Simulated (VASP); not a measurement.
# CaSe (P6_3/mmc) in VASP: further runs

CaSe is run at these levels: PBE, r2SCAN; tasks: single point.

Everything below comes from runs of VASP 6.6.1. Logs are shortened: lines on timing, memory, paths and dates and some standing lists are left out, and cuts for length are marked.

## Step 1: The cell of the first run

The structure is hexagonal, space group P6_3/mmc (No. 194). Conventional cell: a = 5.006 Å, b = 5.006 Å, c = 6.023 Å, α = 90.00°, β = 90.00°, γ = 120.00°. Within 3.8 Å of Ca (site symmetry -6m2) lie 5 Se at 2.89 to 3.01 Å. Se (site symmetry -6m2) has 5 Ca at 2.89 to 3.01 Å within 3.8 Å.

## Step 2: Single point, PBE (uniaxial z strain +2.5%)

Input file INCAR:

```
SYSTEM = CaSe
ALGO     = Normal         ! electronic algorithm
EDIFF    = 1E-6           ! SCF threshold, eV
ENCUT    = 520            ! plane-wave cutoff, eV
GGA      = PE             ! functional
ISIF     = 2              ! what is computed and relaxed
ISMEAR   = -1             ! smearing method
LASPH    = .True.         ! aspherical terms in the spheres
LCHARG   = .False.        ! write CHGCAR
LREAL    = .False.        ! projectors in reciprocal space
LWAVE    = .False.        ! write WAVECAR
NBANDS   = 24             ! bands
NELM     = 80             ! most SCF steps
PREC     = Accurate       ! precision mode
SIGMA    = 0.02           ! smearing width, eV
```

Input file KPOINTS:

```
k-points
0
Gamma
  6 6 4
  0 0 0
```

Input file POSCAR:

```
CaSe
1.0
    5.0055966716      0.0000000000      0.0000000000
   -2.5027983358      4.3349738787      0.0000000000
    0.0000000000      0.0000000000      6.0226255826
Ca Se
2 2
Direct
    0.3333333333      0.6666666667     -0.0625000000
    0.6666666667      0.3333333333      0.4375000000
    0.3333333333      0.6666666667      0.4375000000
    0.6666666667      0.3333333333      0.9375000000
```

Potentials or basis: VASP PAW PBE potentials, release 64 (Ca_sv, Se).

Launch:

```bash
cat potpaw_PBE.64/Ca_sv/POTCAR potpaw_PBE.64/Se/POTCAR > POTCAR
mpirun -np 1 vasp_std > vasp.out
```

OUTCAR:

```text
SYSTEM = CaSe
   EDIFF = 1E-6
   ENCUT = 520
   GGA = PE
   ISIF = 2
   ISMEAR = -1
   LASPH = .True.
   LREAL = .False.
   NELM = 80
   PREC = Accurate

 ion  position               nearest neighbor table
   1  0.333  0.667  0.938-   4 2.89   4 2.89   4 2.89
   2  0.667  0.333  0.438-   3 2.89   3 2.89   3 2.89
   3  0.333  0.667  0.438-   2 2.89   2 2.89   2 2.89
   4  0.667  0.333  0.938-   1 2.89   1 2.89   1 2.89

  LATTYP: Found a hexagonal cell.
 ALAT       =     5.0055966716
 C/A-ratio  =     1.2031783577

  Lattice vectors:

 A1 = (   5.0055966716,   0.0000000000,   0.0000000000)
 A2 = (  -2.5027983358,   4.3349738787,   0.0000000000)
 A3 = (   0.0000000000,   0.0000000000,   6.0226255826)

Analysis of symmetry for initial positions (statically):
=====================================================================
 Subroutine PRICEL returns:
 Original cell was already a primitive cell.

 Routine SETGRP: Setting up the symmetry group for a
 hexagonal supercell.

 Subroutine GETGRP returns: Found 24 space group operations
 (whereof  6 operations were pure point group operations)
 out of a pool of 24 trial point group operations.

The static configuration has the point symmetry C_3v.
 The point group associated with its full space group is D_6h.

Analysis of symmetry for dynamics (positions and initial velocities):
=====================================================================
 Subroutine PRICEL returns:
 Original cell was already a primitive cell.

 Routine SETGRP: Setting up the symmetry group for a
 hexagonal supercell.

 Subroutine GETGRP returns: Found 24 space group operations
 (whereof  6 operations were pure point group operations)
 out of a pool of 24 trial point group operations.

The dynamic configuration has the point symmetry C_3v.
 The point group associated with its full space group is D_6h.

 Subroutine INISYM returns: Found 24 space group operations
 (whereof  6 operations are pure point group operations),
 and found     1 'primitive' translations

----------------------------------------------------------------------------------------

                                     Primitive cell

  volume of cell :     130.6857

  direct lattice vectors                    reciprocal lattice vectors
     5.005596672  0.000000000  0.000000000     0.199776383  0.115340949  0.000000000
    -2.502798336  4.334973879  0.000000000     0.000000000  0.230681898  0.000000000
     0.000000000  0.000000000  6.022625583     0.000000000  0.000000000  0.166040539

  length of vectors
     5.005596672  5.005596672  6.022625583     0.230681898  0.230681898  0.166040539

  position of ions in fractional coordinates (direct lattice)
     0.333333333  0.666666667  0.937500000
     0.666666667  0.333333333  0.437500000
     0.333333333  0.666666667  0.437500000
     0.666666667  0.333333333  0.937500000

  ion indices of the primitive-cell ions
   primitive index   ion index
                 1           1
                 2           2
                 3           3
                 4           4

----------------------------------------------------------------------------------------

 KPOINTS: k-points

Automatic generation of k-mesh.
 Grid dimensions read from file:
 generate k-points for:    6    6    4

 Generating k-lattice:

  Cartesian coordinates                     Fractional coordinates (reciprocal lattice)
     0.033296064  0.019223491  0.000000000     0.166666667  0.000000000  0.000000000
     0.000000000  0.038446983  0.000000000     0.000000000  0.166666667  0.000000000
     0.000000000  0.000000000  0.041510135     0.000000000  0.000000000  0.250000000

  Length of vectors
     0.038446983  0.038446983  0.041510135

  Shift w.r.t. Gamma in fractional coordinates (k-lattice)
     0.000000000  0.000000000  0.000000000

 Subroutine IBZKPT returns following result:
 ===========================================

 Found     21 irreducible k-points:

 Following reciprocal coordinates:
            Coordinates               Weight
  0.000000  0.000000  0.000000      1.000000
  0.166667 -0.000000  0.000000      6.000000
  0.333333 -0.000000  0.000000      6.000000
  0.500000 -0.000000  0.000000      3.000000
  0.166667  0.166667  0.000000      6.000000
  0.333333  0.166667  0.000000     12.000000
[... 13 lines left out ...]
  0.333333  0.166667  0.500000     12.000000
  0.333333  0.333333  0.500000      2.000000
   k-points           NKPTS =     21   k-points in BZ     NKDIM =     21   number of bands    NBANDS=     24
   number of dos      NEDOS =    301   number of ions     NIONS =      4
   total plane-waves  NPLWV =  76800
   dimension x,y,z NGX =    40 NGY =   40 NGZ =   48
   dimension x,y,z NGXF=    80 NGYF=   80 NGZF=   96
   ions per type =               2   2
   NGX,Y,Z   is equivalent  to a cutoff of  13.28, 13.28, 13.25 a.u.
   NGXF,Y,Z  is equivalent  to a cutoff of  26.57, 26.57, 26.50 a.u.
 SYSTEM =  CaSe
   PREC   = accura    normal or accurate (medium, high low for compatibility)
   ISTART =      0    job   : 0-new  1-cont  2-samecut
   ICHARG =      2    charge: 1-file 2-atom 10-const
   ISPIN  =      1    spin polarized calculation?
   LNONCOLLINEAR =      F non collinear calculations
   LSORBIT =      F    spin-orbit coupling
   LASPH  =      T    aspherical Exc in radial PAW
   ENCUT  =  520.0 eV  38.22 Ry    6.18 a.u.   9.31  9.31 11.20*2*pi/ulx,y,z
   NELM   =     80;   NELMIN=  2; NELMDL= -5     # of ELM steps
   EDIFF  = 0.1E-05   stopping-criterion for ELM
   LREAL  =      F    real-space projection
   EDIFFG = 0.1E-04   stopping-criterion for IOM
   NSW    =      0    number of steps for IOM
   IBRION =     -1    ionic relax: 0-MD 1-quasi-New 2-CG
   NFREE  =      0    steps in history (QN), initial steepest desc. (CG)
   ISIF   =      2    stress and relaxation
   ISYM   =      2    0-nonsym 1-usesym 2-fastsym
   POTIM  = 0.5000    time-step for ionic-motion
   TEBEG  =    0.0;   TEEND  =   0.0 temperature during run
   PSTRESS=    0.0 pullay stress
   NELECT =      32.0000    total number of electrons
   NUPDOWN=      -1.0000    fix difference up-down
   EMIN   =  10.00;   EMAX   =-10.00  energy-range for DOS
   EFERMI =   0.00;   METHOD = LEGACY
   ISMEAR =    -1;   SIGMA  =   0.02  broadening in eV -4-tet -1-fermi 0-gaus
   EFERMI_NEDOS =   21; number of points for ismear=-14 and -15
   IALGO  =     38    algorithm
   IMIX   =      4    mixing-type and parameters
     AMIX     =   0.40;   BMIX     =  1.00
     AMIX_MAG =   1.60;   BMIX_MAG =  1.00
  volume/ion in A,a.u.               =      32.67       220.48
  Fermi-wavevector in a.u.,A,eV,Ry     =   1.024194  1.935445 14.272140  1.048973
  Thomas-Fermi vector in A             =   2.157968
   LORBIT       =      0    0 simple, 1 ext, 2 COOP (PROOUT), +10 PAW based schemes
   GGA     = PE    functional components
   LHFCALC =     F    Hartree Fock is set to
   AEXX    =    0.0000 exact exchange contribution
   IVDW    =     0    specifies the selected vdW correction
   LEPSILON=     F    determine dielectric tensor
   LRPA    =     F    only Hartree local field effects (RPA)
 non-spin polarized calculation
  energy-cutoff  :      520.00
  volume of cell :      130.69
 maximum number of plane-waves:      3551
 NGX is ok and might be reduce to    40

 number of electron      31.9999996 magnetization

 Free energy of the ion-electron system (eV)
  ---------------------------------------------------
  ext. energy  EPLUGINS =         0.00000000
  ---------------------------------------------------
  free energy    TOTEN  =       -18.49003914 eV

  energy without entropy =      -18.49003914  energy(sigma->0) =      -18.49003914

 E-fermi :   1.5379     XC(G=0):  -7.9381

 val. band max:        1.0464906093   @ k =   0.0000   0.0000   0.0000
 cond. band min:       3.5255305683   @ k =   0.3333   0.3333   0.0000
 fundamental gap:      2.4790399590
 Fermi energy:         1.5378828849

 k-point     1 :       0.0000    0.0000    0.0000
  band No.  band energies     occupation
      1     -38.9341      2.00000
      2     -38.9273      2.00000
      3     -19.9719      2.00000
      4     -19.9719      2.00000
      5     -19.9693      2.00000
      6     -19.9482      2.00000
[... 16 lines left out ...]
     23       6.2877      0.00000
     24       6.7810      0.00000

 k-point     2 :       0.1667   -0.0000    0.0000
  band No.  band energies     occupation
      1     -38.9336      2.00000
      2     -38.9276      2.00000
      3     -19.9762      2.00000
      4     -19.9738      2.00000
      5     -19.9652      2.00000
      6     -19.9544      2.00000
[... 16 lines left out ...]
     23       6.2972      0.00000
     24       6.4473      0.00000

 k-point     3 :       0.3333   -0.0000    0.0000
  band No.  band energies     occupation
      1     -38.9323      2.00000
      2     -38.9284      2.00000
      3     -19.9846      2.00000
      4     -19.9774      2.00000
      5     -19.9670      2.00000
      6     -19.9549      2.00000
[... 16 lines left out ...]
     23       6.1255      0.00000
     24       6.4000      0.00000

 k-point     4 :       0.5000   -0.0000    0.0000
  band No.  band energies     occupation
      1     -38.9314      2.00000
      2     -38.9291      2.00000
      3     -19.9887      2.00000
      4     -19.9791      2.00000
      5     -19.9733      2.00000
      6     -19.9481      2.00000
[... 16 lines left out ...]
     23       6.1704      0.00000
     24       6.4420      0.00000

 k-point     5 :       0.1667    0.1667    0.0000
  band No.  band energies     occupation
      1     -38.9327      2.00000
      2     -38.9282      2.00000
      3     -19.9810      2.00000
      4     -19.9781      2.00000
      5     -19.9633      2.00000
      6     -19.9579      2.00000
[... 370 lines left out ...]
 k-point    19 :       0.1667    0.1667    0.5000
  band No.  band energies     occupation
      1     -38.9304      2.00000
      2     -38.9304      2.00000
      3     -19.9885      2.00000
      4     -19.9885      2.00000
      5     -19.9629      2.00000
      6     -19.9629      2.00000
[... 16 lines left out ...]
     23       6.3163      0.00000
     24       6.3163      0.00000

 k-point    20 :       0.3333    0.1667    0.5000
  band No.  band energies     occupation
      1     -38.9303      2.00000
      2     -38.9303      2.00000
      3     -19.9997      2.00000
      4     -19.9997      2.00000
      5     -19.9653      2.00000
      6     -19.9653      2.00000
[... 16 lines left out ...]
     23       6.4319      0.00000
     24       6.4319      0.00000

 k-point    21 :       0.3333    0.3333    0.5000
  band No.  band energies     occupation
      1     -38.9302      2.00000
      2     -38.9302      2.00000
      3     -20.0021      2.00000
      4     -20.0021      2.00000
      5     -19.9675      2.00000
      6     -19.9675      2.00000
[... 16 lines left out ...]
     23       6.5202      0.00000
     24       6.5202      0.00000

------------------------ aborting loop because EDIFF is reached ----------------------------------------

  FORCE on cell =-STRESS in cart. coord.  units (eV):
  Direction    XX          YY          ZZ          XY          YZ          ZX
  --------------------------------------------------------------------------------------
  -------------------------------------------------------------------------------------
  Total        0.1830110      0.1830110     -1.2586163      0.0000000     -0.0000000      0.0000000
  in kB        2.2436728      2.2436728    -15.4303488      0.0000000     -0.0000000      0.0000000
  external PRESSURE =      -3.6476678 kB  Pullay stress =       0.0000000 kB

 VOLUME and BASIS-vectors are now :
 -----------------------------------------------------------------------------
  energy-cutoff  :      520.00
  volume of cell :      130.69
      direct lattice vectors                 reciprocal lattice vectors
     5.005596672  0.000000000  0.000000000     0.199776383  0.115340949  0.000000000
    -2.502798336  4.334973879  0.000000000     0.000000000  0.230681898  0.000000000
     0.000000000  0.000000000  6.022625583     0.000000000  0.000000000  0.166040539

 POSITION                                       TOTAL-FORCE (eV/Angst)
 -----------------------------------------------------------------------------------
     -0.00000      2.88998      5.64621         0.000000     -0.000000      0.000000
      2.50280      1.44499      2.63490        -0.000000      0.000000     -0.000000
     -0.00000      2.88998      2.63490         0.000000     -0.000000      0.000000
      2.50280      1.44499      5.64621        -0.000000     -0.000000      0.000000
 -----------------------------------------------------------------------------------
    total drift:                               -0.000000      0.000000      0.000000

  FREE ENERGIE OF THE ION-ELECTRON SYSTEM (eV)
  ---------------------------------------------------
  free  energy   TOTEN  =       -18.4900391416 eV

  energy  without entropy=      -18.4900391416  energy(sigma->0) =      -18.49003914
```

Run time: 52 s. Hardware: 1 thread of AMD EPYC 9R45 (Zen 5), shared host; peak memory 0.25 GiB.

Results:

```
Free energy            : -18.4900 eV
Pressure               : -0.4 GPa
Band gap on the k mesh : 2.48 eV (least direct gap 2.54 eV)
```

Caveat: the cell differs from its parent crystal (uniaxial z strain +2.5%); the structure was generated, so it needn't be the stable form of CaSe.

## Step 3: Single point, PBE (epitaxial xy strain +2.5%)

Input file INCAR:

```
SYSTEM = CaSe
PREC     = Accurate       ! precision mode
ENCUT    = 520            ! plane-wave cutoff, eV
EDIFF    = 1E-6           ! SCF threshold, eV
ISMEAR   = -1             ! smearing method
SIGMA    = 0.02           ! smearing width, eV
LREAL    = .FALSE.        ! projectors in reciprocal space
LASPH    = .TRUE.         ! aspherical terms in the spheres
NELM     = 60             ! most SCF steps
ALGO     = Normal         ! electronic algorithm
ISIF     = 2              ! what is computed and relaxed
LWAVE    = .FALSE.        ! write WAVECAR
LCHARG   = .TRUE.         ! write CHGCAR
GGA      = PE             ! functional
LELF     = .TRUE.         ! ELF
LVHAR    = .TRUE.       
NBANDS   = 24             ! bands
```

Input file KPOINTS:

```
regular mesh
0
G
  6 6 4
  0 0 0
```

Input file POSCAR:

```
CaSe
1.0
    5.1307365884      0.0000000000      0.0000000000
   -2.5653682942      4.4433482256      0.0000000000
    0.0000000000      0.0000000000      5.8325897322
Ca Se
2 2
Direct
    0.3333333333      0.6666666667     -0.0625000000
    0.6666666667      0.3333333333      0.4375000000
    0.3333333333      0.6666666667      0.4375000000
    0.6666666667      0.3333333333      0.9375000000
```

Potentials or basis: VASP PAW PBE potentials, release 64 (Ca_sv, Se).

Launch:

```bash
cat potpaw_PBE.64/Ca_sv/POTCAR potpaw_PBE.64/Se/POTCAR > POTCAR
mpirun -np 1 vasp_std > vasp.out
```

It took 52 s on 1 thread of AMD EPYC 9R45 (Zen 5), shared host; peak memory 0.25 GiB.

It converged, with:

```yaml
Free_energy: -18.4800 eV
Pressure: -0.7 GPa
Band_gap_on_the_k_mesh: 2.47 eV
```

Stress tensor (GPa, compression positive):
```
-1.36  0.00  0.00
 0.00 -1.36  0.00
 0.00  0.00  0.57
```

Levels at points of the mesh, in eV from the valence-band top:
| k point | band 13 | band 14 | band 15 | band 16 | band 17 | band 18 | band 19 | band 20 |
| --- | --- | --- | --- | --- | --- | --- | --- | --- |
| (0.00, 0.00, 0.00) | -1.49 | -0.94 | -0.94 | 0.00 | 2.47 | 3.52 | 3.52 | 4.46 |
| (0.50, 0.00, 0.00) | -1.46 | -1.33 | -0.92 | -0.44 | 3.06 | 3.28 | 3.69 | 4.50 |
| (0.00, 0.00, 0.50) | -1.31 | -1.31 | -1.31 | -1.31 | 3.65 | 3.65 | 4.95 | 4.95 |
| (0.50, 0.00, 0.50) | -1.19 | -1.19 | -0.99 | -0.99 | 3.64 | 3.64 | 4.65 | 4.65 |

Caveat: the cell differs from its parent crystal (epitaxial xy strain +2.5%); the structure was generated, so it needn't be the stable form of CaSe.

(Part 1 of 2 ends here.)
